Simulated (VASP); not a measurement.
Wanted: the native input for a VASP 6.6.1 run.

* Task: single point
* Functional: PBE
* Dispersion: D3(BJ)
* Potentials or basis: VASP PAW PBE potentials, release 64 (In_d, As)
* Cutoff: 400 eV
* k mesh: 6 × 6 × 1
* Occupations: gaussian, width 0.05 eV
* Spin: no spin polarisation
* Dipole correction: yes
* Further INCAR settings: ALGO = Normal; EDIFF = 1e-06; NBANDS = 26; NELMDL = -8

The structure of InAs lies in POSCAR:

```
InAs
1.0
    4.3353547912      0.0000000000      0.0000000000
   -2.1676773956      3.7545273836      0.0000000000
    0.0000000000      0.0000000000     18.8390652132
In As
2 2
Direct
    0.3333333333      0.6666666667      0.2744049425
    0.8888888889      0.4444444444      0.5376628351
    0.6666666667      0.3333333333      0.2388653550
    0.5555555556      0.7777777778      0.5021232476
```

This cell differs from its parent crystal: layers slid over each other.

These files were run (other wordings do the same):

INCAR

```
PREC     = Accurate       # precision mode
ENCUT    = 400            # plane-wave cutoff, eV
EDIFF    = 1E-6           # SCF threshold, eV
ISMEAR   = 0              # smearing method
SIGMA    = 0.05           # smearing width, eV
LREAL    = False          # projectors in reciprocal space
LASPH    = True           # aspherical terms in the spheres
NELM     = 120            # most SCF steps
ALGO     = Normal         # electronic algorithm
ISIF     = 2              # what is computed and relaxed
LWAVE    = False          # write WAVECAR
LCHARG   = False          # write CHGCAR
LDIPOL   = True         
IDIPOL   = 3            
DIPOL    = 0.5 0.5 0.388
GGA      = PE             # functional
IVDW     = 12             # dispersion correction
NBANDS   = 26             # bands
GGA_COMPAT= False        
NELMDL   = -8
```

KPOINTS

```
Automatic mesh
0
Gamma
  6 6 1
```

Potentials or basis: VASP PAW PBE potentials, release 64 (In_d, As).

Command:

```sh
$ cat potpaw_PBE.64/In_d/POTCAR potpaw_PBE.64/As/POTCAR > POTCAR
$ mpirun -np 1 vasp_std > vasp.out
```

Results of the run:

```yaml
Largest_force: 0.163 eV/Å
Band_gap_on_the_k_mesh: 0.07 eV
Dispersion_energy_per_atom: -0.168 eV
```

Caveat: the cell differs from its parent crystal (layers slid over each other); semilocal functionals underestimate gaps, and a narrow one can read as zero; spin-orbit coupling is left out, which moves the levels of the heavy elements.

Wall time 2.4 min on 1 thread of Intel Xeon 8481C, on a shared host, peak memory 0.34 GiB.
